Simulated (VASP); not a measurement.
# Co3Si8Ni in VASP: further runs

Runs on Co3Si8Ni. Level: PBE. Tasks: single point.

Program: VASP 6.6.1. These are calculated values, not measurements. Logs are shortened: lines on timing, memory, paths and dates and some standing lists are left out, and cuts for length are marked.

### Step 1. The cell of the first run

It takes space group Pm-3m (No. 221, cubic). Conventional cell: a = 5.371 Å, b = 5.371 Å, c = 5.371 Å, α = 90.00°, β = 90.00°, γ = 90.00°. Co (site symmetry 4/mmm) has 8 Si at 2.32 Å within 3.1 Å. Si (site symmetry 3m) has 3 Co at 2.32 Å and 1 Ni at 2.35 Å and 6 Si at 2.66 to 2.71 Å within 3.1 Å. Within 3.1 Å of Ni (site symmetry m-3m) lie 8 Si at 2.35 Å.

### Step 2. Single point, PBE

Input file INCAR:

```
SYSTEM = Co3Si8Ni
PREC = Accurate
ENCUT = 520
EDIFF = 1E-6
ISMEAR = 0
SIGMA = 0.1
LREAL = .False.
LASPH = .True.
NELM = 80
ALGO = Normal
ISIF = 2
LWAVE = .False.
LCHARG = .True.
GGA = PE
LELF = .True.
LVHAR = .True.
NBANDS = 46
```

Input file KPOINTS:

```
Automatic mesh
0
Gamma
  8 8 8
  0 0 0
```

Input file POSCAR:

```
Co3Si8Ni
1.0
    5.3705819000      0.0000000000      0.0000000000
    0.0000000000      5.3705819000      0.0000000000
    0.0000000000      0.0000000000      5.3705819000
Co Si Ni
3 8 1
Direct
    0.5000000000      0.0000000000      0.5000000000
    0.5000000000      0.5000000000      0.0000000000
    0.0000000000      0.5000000000      0.5000000000
    0.7478570000      0.2521430000      0.7478570000
    0.2521430000      0.2521430000      0.2521430000
    0.7478570000      0.7478570000      0.2521430000
    0.2521430000      0.7478570000      0.7478570000
    0.2521430000      0.7478570000      0.2521430000
    0.7478570000      0.7478570000      0.7478570000
    0.2521430000      0.2521430000      0.7478570000
    0.7478570000      0.2521430000      0.2521430000
    0.0000000000      0.0000000000      0.0000000000
```

Potentials or basis: VASP PAW PBE potentials, release 64 (Co, Si, Ni).

Run with:

```sh
$ cat potpaw_PBE.64/Co/POTCAR potpaw_PBE.64/Si/POTCAR potpaw_PBE.64/Ni/POTCAR > POTCAR
$ mpirun -np 1 vasp_std > vasp.out
```

OUTCAR:

```text
SYSTEM = Co3Si8Ni
   PREC = Accurate
   ENCUT = 520
   EDIFF = 1E-6
   ISMEAR = 0
   LREAL = .False.
   LASPH = .True.
   NELM = 80
   ISIF = 2
   GGA = PE

 ion  position               nearest neighbor table
   1  0.500  0.000  0.500-   4 2.32   5 2.32   6 2.32   7 2.32   8 2.32   9 2.32  10 2.32  11 2.32

   2  0.500  0.500  0.000-   4 2.32   5 2.32   6 2.32   7 2.32   8 2.32   9 2.32  10 2.32  11 2.32

   3  0.000  0.500  0.500-   4 2.32   5 2.32   6 2.32   7 2.32   8 2.32   9 2.32  10 2.32  11 2.32
[... 4 lines left out ...]
                             8 2.71  11 2.71
   6  0.748  0.748  0.252-   1 2.32   2 2.32   3 2.32  12 2.35   9 2.66  11 2.66   8 2.66  11 2.71
                             8 2.71   9 2.71
   7  0.252  0.748  0.748-   1 2.32   2 2.32   3 2.32  12 2.35   9 2.66  10 2.66   8 2.66   8 2.71
                            10 2.71   9 2.71
   8  0.252  0.748  0.252-   1 2.32   2 2.32   3 2.32  12 2.35   6 2.66   7 2.66   5 2.66   5 2.71
                             7 2.71   6 2.71
   9  0.748  0.748  0.748-   1 2.32   2 2.32   3 2.32  12 2.35   6 2.66   7 2.66   4 2.66   4 2.71
                             6 2.71   7 2.71
  10  0.252  0.252  0.748-   1 2.32   2 2.32   3 2.32  12 2.35   5 2.66   7 2.66   4 2.66   5 2.71
                             7 2.71   4 2.71
  11  0.748  0.252  0.252-   1 2.32   2 2.32   3 2.32  12 2.35   5 2.66   6 2.66   4 2.66   5 2.71
                             4 2.71   6 2.71
  12  0.000  0.000  0.000-   4 2.35   5 2.35   6 2.35   7 2.35   8 2.35   9 2.35  10 2.35  11 2.35

  LATTYP: Found a simple cubic cell.
 ALAT       =     5.3705819000

  Lattice vectors:

 A1 = (   5.3705819000,   0.0000000000,   0.0000000000)
 A2 = (   0.0000000000,   5.3705819000,   0.0000000000)
 A3 = (   0.0000000000,   0.0000000000,   5.3705819000)

Analysis of symmetry for initial positions (statically):
=====================================================================
 Subroutine PRICEL returns:
 Original cell was already a primitive cell.

 Routine SETGRP: Setting up the symmetry group for a
 simple cubic supercell.

 Subroutine GETGRP returns: Found 48 space group operations
 (whereof 48 operations were pure point group operations)
 out of a pool of 48 trial point group operations.

The static configuration has the point symmetry O_h .

Analysis of symmetry for dynamics (positions and initial velocities):
=====================================================================
 Subroutine PRICEL returns:
 Original cell was already a primitive cell.

 Routine SETGRP: Setting up the symmetry group for a
 simple cubic supercell.

 Subroutine GETGRP returns: Found 48 space group operations
 (whereof 48 operations were pure point group operations)
 out of a pool of 48 trial point group operations.

[... 137 lines left out ...]
   IALGO  =     38    algorithm
   IMIX   =      4    mixing-type and parameters
     AMIX     =   0.40;   BMIX     =  1.00
     AMIX_MAG =   1.60;   BMIX_MAG =  1.00
  volume/ion in A,a.u.               =      12.91        87.11
  Fermi-wavevector in a.u.,A,eV,Ry     =   1.250268  2.362664 21.268227  1.563171
  Thomas-Fermi vector in A             =   2.384270
   LORBIT       =      0    0 simple, 1 ext, 2 COOP (PROOUT), +10 PAW based schemes
   GGA     = PE    functional components
   LHFCALC =     F    Hartree Fock is set to
   AEXX    =    0.0000 exact exchange contribution
   IVDW    =     0    specifies the selected vdW correction
   LEPSILON=     F    determine dielectric tensor
   LRPA    =     F    only Hartree local field effects (RPA)
 non-spin polarized calculation
 Gauss-broadening in eV      SIGMA  =   0.10
  energy-cutoff  :      520.00
  volume of cell :      154.90
 maximum number of plane-waves:      4224
 NGX is ok and might be reduce to    40
   NGX = 19   NGY = 19   NGZ = 19

 number of electron      68.9999968 magnetization

 Free energy of the ion-electron system (eV)
  ---------------------------------------------------
  ext. energy  EPLUGINS =         0.00000000
  ---------------------------------------------------
  free energy    TOTEN  =       -75.55716620 eV

  energy without entropy =      -75.53936310  energy(sigma->0) =      -75.54826465

 E-fermi :  10.0804     XC(G=0): -11.7013

 val. band max:       10.0773412359   @ k =   0.5000   0.2500   0.2500
 cond. band min:      10.0813755420   @ k =   0.5000   0.5000   0.1250
 fundamental gap:      0.0040343062
 Fermi energy:        10.0804415211

 k-point     1 :       0.0000    0.0000    0.0000
  band No.  band energies     occupation
      1      -3.1347      2.00000
      2       0.9110      2.00000
      3       0.9110      2.00000
      4       0.9110      2.00000
      5       2.6473      2.00000
      6       2.8297      2.00000
[... 1165 lines left out ...]
     45      14.4362      0.00000
     46      14.6386      0.00000

 [... further k-points ...]

------------------------ aborting loop because EDIFF is reached ----------------------------------------

  FORCE on cell =-STRESS in cart. coord.  units (eV):
  Direction    XX          YY          ZZ          XY          YZ          ZX
  --------------------------------------------------------------------------------------
  -------------------------------------------------------------------------------------
  Total       -0.1051096     -0.1051096     -0.1051096     -0.0000000      0.0000000     -0.0000000
  in kB       -1.0871484     -1.0871484     -1.0871484     -0.0000000      0.0000000     -0.0000000
  external PRESSURE =      -1.0871484 kB  Pullay stress =       0.0000000 kB

 VOLUME and BASIS-vectors are now :
 -----------------------------------------------------------------------------
  energy-cutoff  :      520.00
  volume of cell :      154.90
      direct lattice vectors                 reciprocal lattice vectors
     5.370581900  0.000000000  0.000000000     0.186199562  0.000000000  0.000000000
     0.000000000  5.370581900  0.000000000     0.000000000  0.186199562  0.000000000
     0.000000000  0.000000000  5.370581900     0.000000000  0.000000000  0.186199562

 POSITION                                       TOTAL-FORCE (eV/Angst)
 -----------------------------------------------------------------------------------
      2.68529      0.00000      2.68529         0.000000      0.000000      0.000000
      2.68529      2.68529      0.00000         0.000000      0.000000      0.000000
      0.00000      2.68529      2.68529         0.000000      0.000000      0.000000
      4.01643      1.35415      4.01643         0.000772     -0.000772      0.000772
      1.35415      1.35415      1.35415        -0.000772     -0.000772     -0.000772
      4.01643      4.01643      1.35415         0.000772      0.000772     -0.000772
      1.35415      4.01643      4.01643        -0.000772      0.000772      0.000772
      1.35415      4.01643      1.35415        -0.000772      0.000772     -0.000772
      4.01643      4.01643      4.01643         0.000772      0.000772      0.000772
      1.35415      1.35415      4.01643        -0.000772     -0.000772      0.000772
      4.01643      1.35415      1.35415         0.000772     -0.000772     -0.000772
      0.00000      0.00000      0.00000         0.000000      0.000000      0.000000
 -----------------------------------------------------------------------------------
    total drift:                               -0.000000      0.000000     -0.000000

  FREE ENERGIE OF THE ION-ELECTRON SYSTEM (eV)
  ---------------------------------------------------
  free  energy   TOTEN  =       -75.5571661980 eV

  energy  without entropy=      -75.5393630992  energy(sigma->0) =      -75.54826465
```

stdout:

```text
POSCAR found type information on POSCAR CoSiNi
 POSCAR found :  3 types and      12 ions
 scaLAPACK will be used
 LDA part: xc-table for (Slater+PW92), standard interpolation
 POSCAR, INCAR and KPOINTS ok, starting setup
 FFT: planning ... GRIDC
 FFT: planning ... GRID_SOFT
 FFT: planning ... GRID
 WAVECAR not read
 entering main loop
```

Run time: 8.8 min. Hardware: 1 thread of AMD EPYC 7R13, shared host; peak memory 0.34 GiB.

What came out:

```yaml
Free_energy: -75.5572 eV
Pressure: -0.1 GPa
Band_gap_on_the_k_mesh: zero (an odd number of electrons rules out a gap without spin polarisation)
```

Levels at points of the mesh, in eV from the Fermi level:
| k point | band 32 | band 33 | band 34 | band 35 | band 36 | band 37 |
| --- | --- | --- | --- | --- | --- | --- |
| (0.00, 0.00, 0.00) | -1.66 | -1.42 | 0.56 | 1.14 | 1.14 | 1.14 |
| (0.50, 0.00, 0.00) | -0.75 | -0.57 | -0.45 | -0.45 | -0.43 | 0.84 |
| (0.50, 0.50, 0.00) | -1.21 | -0.29 | 0.08 | 0.12 | 0.12 | 1.96 |
| (0.50, 0.50, 0.50) | -0.70 | -0.70 | -0.51 | -0.51 | -0.51 | 2.35 |

Caveat: the run has no spin polarisation.

### Step 3. Single point, PBE

Input file INCAR:

```
ALGO = Normal ; EDIFF = 1E-6
ENCUT = 520 ; GGA = PE
ISIF = 2 ; ISMEAR = 0
LASPH = T ; LCHARG = F
LREAL = F ; LWAVE = F
NBANDS = 46 ; NELM = 60
PREC = Accurate ; SIGMA = 0.2
```

Input file KPOINTS:

```
k-points
0
Gamma
  4 4 4
```

Input file POSCAR:

```
Co3Si8Ni
1.0
    5.3691524261      0.0003469555      0.0001561682
    0.0001669891      5.3782513295     -0.0003386295
    0.0001655472     -0.0005357955      5.3663264393
Co Si Ni
3 8 1
Direct
    0.5000091403     -0.0000031977      0.5000018185
    0.4999907555      0.5000038749      0.0000049998
    0.0000152875      0.4999912465      0.4999949165
    0.7480766634      0.2519967441      0.7480039607
    0.2520232982      0.2519755954      0.2519422591
    0.7480847672      0.7479638693      0.2519357448
    0.2520009492      0.7480067885      0.7480220466
    0.2519154324      0.7480290488      0.2519889890
    0.7479854877      0.7480098706      0.7480698509
    0.2519175197      0.2520197326      0.7480583125
    0.7479896911      0.2520001396      0.2519852136
   -0.0000089923      0.0000062873     -0.0000081121
```

Potentials or basis: VASP PAW PBE potentials, release 64 (Co, Si, Ni).

Run with:

```sh
$ cat potpaw_PBE.64/Co/POTCAR potpaw_PBE.64/Si/POTCAR potpaw_PBE.64/Ni/POTCAR > POTCAR
$ mpirun -np 1 vasp_std > vasp.out
```

OUTCAR:

```text
EDIFF = 1E-6
   ENCUT = 520
   GGA = PE
   ISIF = 2
   ISMEAR = 0
   LASPH = T
   LREAL = F
   NELM = 60
   PREC = Accurate

 ion  position               nearest neighbor table
   1  0.500  1.000  0.500-  11 2.32   5 2.32   9 2.32   4 2.32   7 2.32   8 2.32  10 2.32   6 2.32

   2  0.500  0.500  0.000-   6 2.32   5 2.32   9 2.32  10 2.32   8 2.32   7 2.32   4 2.32  11 2.32

   3  0.000  0.500  0.500-  10 2.32   4 2.32   8 2.32   6 2.32   5 2.32  11 2.32   7 2.32   9 2.32
[... 4 lines left out ...]
                            11 2.71   8 2.71
   6  0.748  0.748  0.252-   2 2.32   3 2.32   1 2.32  12 2.34   9 2.66   8 2.66  11 2.67   9 2.70
                             8 2.71  11 2.71
   7  0.252  0.748  0.748-   2 2.32   3 2.32   1 2.32  12 2.34   8 2.66   9 2.66  10 2.67   8 2.70
                             9 2.71  10 2.71
   8  0.252  0.748  0.252-   3 2.32   2 2.32   1 2.32  12 2.34   7 2.66   6 2.66   5 2.67   7 2.70
                             6 2.71   5 2.71
   9  0.748  0.748  0.748-   2 2.32   3 2.32   1 2.32  12 2.34   6 2.66   7 2.66   4 2.67   6 2.70
                             7 2.71   4 2.71
  10  0.252  0.252  0.748-   3 2.32   2 2.32   1 2.32  12 2.34   5 2.66   4 2.66   7 2.67   5 2.70
[... 1397 lines left out ...]

------------------------ aborting loop because EDIFF is reached ----------------------------------------

  FORCE on cell =-STRESS in cart. coord.  units (eV):
  Direction    XX          YY          ZZ          XY          YZ          ZX
  --------------------------------------------------------------------------------------
  -------------------------------------------------------------------------------------
  Total       -0.1447648     -0.2590491     -0.1081351     -0.0040138      0.0049824     -0.0028210
  in kB       -1.4967513     -2.6783587     -1.1180300     -0.0414999      0.0515141     -0.0291668
  external PRESSURE =      -1.7643800 kB  Pullay stress =       0.0000000 kB

 VOLUME and BASIS-vectors are now :
 -----------------------------------------------------------------------------
  energy-cutoff  :      520.00
  volume of cell :      154.96
      direct lattice vectors                 reciprocal lattice vectors
     5.369152426  0.000346955  0.000156168     0.186249136 -0.000005783 -0.000005746
     0.000166989  5.378251330 -0.000338630    -0.000012016  0.185934042  0.000018565
     0.000165547 -0.000535795  5.366326439    -0.000005421  0.000011733  0.186347219

 POSITION                                       TOTAL-FORCE (eV/Angst)
 -----------------------------------------------------------------------------------
      2.68488      5.37814      2.68291        -0.000153     -0.000202      0.000098
      2.68461      2.68932     -0.00006         0.000190     -0.000250     -0.000255
      0.00025      2.68881      2.68297        -0.000778      0.000661      0.000233
      4.01670      1.35516      4.01406         0.003091     -0.004778      0.005918
      1.35324      1.35514      1.35196        -0.006134     -0.004168     -0.004577
      4.01675      4.02286      1.35183         0.003021      0.005992     -0.003982
      1.35328      4.02266      4.01392        -0.005194      0.004179      0.005000
      1.35274      4.02304      1.35204        -0.002922      0.003999     -0.005572
      4.01630      4.02284      4.01425         0.005875      0.004449      0.003651
      1.35275      1.35511      4.01428        -0.002760     -0.005372      0.004546
      4.01615      1.35544      1.35227         0.005711     -0.004511     -0.005499
      5.36927     -0.00016      5.36644         0.000054      0.000004      0.000439
 -----------------------------------------------------------------------------------
    total drift:                               -0.000005      0.000002     -0.000001

  FREE ENERGIE OF THE ION-ELECTRON SYSTEM (eV)
  ---------------------------------------------------
  free  energy   TOTEN  =       -75.4933813263 eV

  energy  without entropy=      -75.3968953346  energy(sigma->0) =      -75.44513833
```

OSZICAR:

```text
N       E                     dE             d eps       ncg     rms          rms(c)
DAV:   1     0.470325309175E+03    0.47033E+03   -0.27972E+04  3312   0.153E+03
DAV:   2    -0.352136567122E+02   -0.50554E+03   -0.48451E+03  3312   0.357E+02
DAV:   3    -0.798534512869E+02   -0.44640E+02   -0.42375E+02  3818   0.121E+02
DAV:   4    -0.819584431550E+02   -0.21050E+01   -0.20807E+01  4224   0.247E+01
DAV:   5    -0.820360966963E+02   -0.77654E-01   -0.77583E-01  4508   0.461E+00    0.298E+01
DAV:   6    -0.953552203101E+02   -0.13319E+02   -0.17295E+02  4364   0.171E+02    0.442E+01
DAV:   7    -0.756803752834E+02    0.19675E+02   -0.65334E+01  4316   0.122E+02    0.108E+01
DAV:   8    -0.766476592076E+02   -0.96728E+00   -0.15329E+01  5036   0.612E+01    0.126E+01
DAV:   9    -0.757852268830E+02    0.86243E+00   -0.76096E+00  5262   0.453E+01    0.576E+00
DAV:  10    -0.754985107759E+02    0.28672E+00   -0.10018E+00  4764   0.128E+01    0.214E+00
DAV:  11    -0.755269526022E+02   -0.28442E-01   -0.19151E-01  5104   0.627E+00    0.198E+00
DAV:  12    -0.754977792850E+02    0.29173E-01   -0.12741E-01  4968   0.643E+00    0.791E-01
DAV:  13    -0.754941068697E+02    0.36724E-02   -0.13372E-02  4966   0.146E+00    0.399E-01
DAV:  14    -0.754939546315E+02    0.15224E-03   -0.30718E-03  4826   0.835E-01    0.320E-01
DAV:  15    -0.754933717622E+02    0.58287E-03   -0.13012E-03  5168   0.541E-01    0.126E-01
DAV:  16    -0.754933699878E+02    0.17744E-05   -0.51142E-04  4416   0.186E-01    0.307E-02
DAV:  17    -0.754933816903E+02   -0.11703E-04   -0.41440E-05  4110   0.636E-02    0.141E-02
DAV:  18    -0.754933813263E+02    0.36404E-06   -0.52094E-06  4122   0.270E-02
   1 F= -.75493381E+02 E0= -.75445138E+02  d E =-.964860E-01
```

It took 9.6 min on 1 thread of AMD EPYC 7R13, shared host; peak memory 0.36 GiB.

What came out:

```
Free energy            : -75.4934 eV
Pressure               : -0.2 GPa
Largest force          : 0.009 eV/Å
Band gap on the k mesh : zero (an odd number of electrons rules out a gap without spin polarisation)
```

Forces in eV/Å, atoms in the order of the input:
```
Co   0.000  0.000  0.000
Co   0.000  0.000  0.000
Co  -0.001  0.001  0.000
Si   0.003 -0.005  0.006
Si  -0.006 -0.004 -0.005
Si   0.003  0.006 -0.004
Si  -0.005  0.004  0.005
Si  -0.003  0.004 -0.006
Si   0.006  0.004  0.004
Si  -0.003 -0.005  0.005
Si   0.006 -0.005 -0.005
Ni   0.000  0.000  0.000
```

Caveat: the run has no spin polarisation.

### Step 4. Single point, PBE, collinear spin, ferromagnetic start

Input file INCAR:

```
SYSTEM = Co3Si8Ni
  PREC = Accurate
  ENCUT = 520
  EDIFF = 1E-6
  ISMEAR = 0
  SIGMA = 0.1
  LREAL = .FALSE.
  LASPH = .TRUE.
  NELM = 150
  ALGO = Normal
  ISIF = 2
  LWAVE = .FALSE.
  LCHARG = .TRUE.
  ISPIN = 2
  MAGMOM = 3 3 3 0 0 0 0 0 0 0 0 2
  LORBIT = 11
  LMAXMIX = 4
  GGA = PE
  LELF = .TRUE.
  LVHAR = .TRUE.
  NBANDS = 50
```

Input file KPOINTS:

```
regular mesh
0
G
  4 4 4
  0 0 0
```

Input file POSCAR:

```
Co3Si8Ni
1.0
    5.3705819000      0.0000000000      0.0000000000
    0.0000000000      5.3705819000      0.0000000000
    0.0000000000      0.0000000000      5.3705819000
Co Si Ni
3 8 1
Direct
    0.5000000000      0.0000000000      0.5000000000
    0.5000000000      0.5000000000      0.0000000000
    0.0000000000      0.5000000000      0.5000000000
    0.7478570000      0.2521430000      0.7478570000
    0.2521430000      0.2521430000      0.2521430000
    0.7478570000      0.7478570000      0.2521430000
    0.2521430000      0.7478570000      0.7478570000
    0.2521430000      0.7478570000      0.2521430000
    0.7478570000      0.7478570000      0.7478570000
    0.2521430000      0.2521430000      0.7478570000
    0.7478570000      0.2521430000      0.2521430000
    0.0000000000      0.0000000000      0.0000000000
```

Run with:

```sh
$ cat potpaw_PBE.64/Co/POTCAR potpaw_PBE.64/Si/POTCAR potpaw_PBE.64/Ni/POTCAR > POTCAR
$ mpirun -np 1 vasp_std > vasp.out
```

Run time: 6.5 min. Hardware: 1 thread of AMD EPYC 7R13, shared host; peak memory 0.32 GiB.

Results (log left out):

| Property | Result |
| --- | --- |
| Free energy | -75.4552 eV |
| Pressure | -0.1 GPa |
| Largest force | 0.055 eV/Å |
| Net moment | 0.00 μB per cell |
| Valence electrons inside the program's atomic spheres | Co 8.85; Si 1.58; Ni 9.80 |

Forces in eV/Å, atoms in the order of the input:
```
Co   0.000  0.000  0.000
Co   0.000  0.000  0.000
Co   0.000  0.000  0.000
Si   0.032 -0.032  0.032
Si  -0.032 -0.032 -0.032
Si   0.032  0.032 -0.032
Si  -0.032  0.032  0.032
Si  -0.032  0.032 -0.032
Si   0.032  0.032  0.032
Si  -0.032 -0.032  0.032
Si   0.032 -0.032 -0.032
Ni   0.000  0.000  0.000
```

Levels at points of the mesh, in eV from the Fermi level:
Spin up:
| k point | band 31 | band 32 | band 33 | band 34 | band 35 | band 36 | band 37 | band 38 |
| --- | --- | --- | --- | --- | --- | --- | --- | --- |
| (0.00, 0.00, 0.00) | -1.65 | -1.65 | -1.42 | 0.61 | 1.16 | 1.16 | 1.16 | 2.63 |
| (0.50, 0.00, 0.00) | -0.72 | -0.72 | -0.54 | -0.43 | -0.43 | -0.41 | 0.87 | 1.24 |
| (0.50, 0.50, 0.00) | -1.23 | -1.19 | -0.25 | 0.10 | 0.14 | 0.14 | 1.99 | 2.18 |
| (0.50, 0.50, 0.50) | -0.65 | -0.65 | -0.65 | -0.46 | -0.46 | -0.46 | 2.39 | 2.66 |
Spin down:
```tsv
k point	band 31	band 32	band 33	band 34	band 35	band 36	band 37	band 38
(0.00, 0.00, 0.00)	-1.65	-1.65	-1.42	0.61	1.16	1.16	1.16	2.63
(0.50, 0.00, 0.00)	-0.72	-0.72	-0.54	-0.43	-0.43	-0.41	0.87	1.24
(0.50, 0.50, 0.00)	-1.23	-1.19	-0.25	0.10	0.14	0.14	1.99	2.18
(0.50, 0.50, 0.50)	-0.65	-0.65	-0.65	-0.46	-0.46	-0.46	2.39	2.66
```
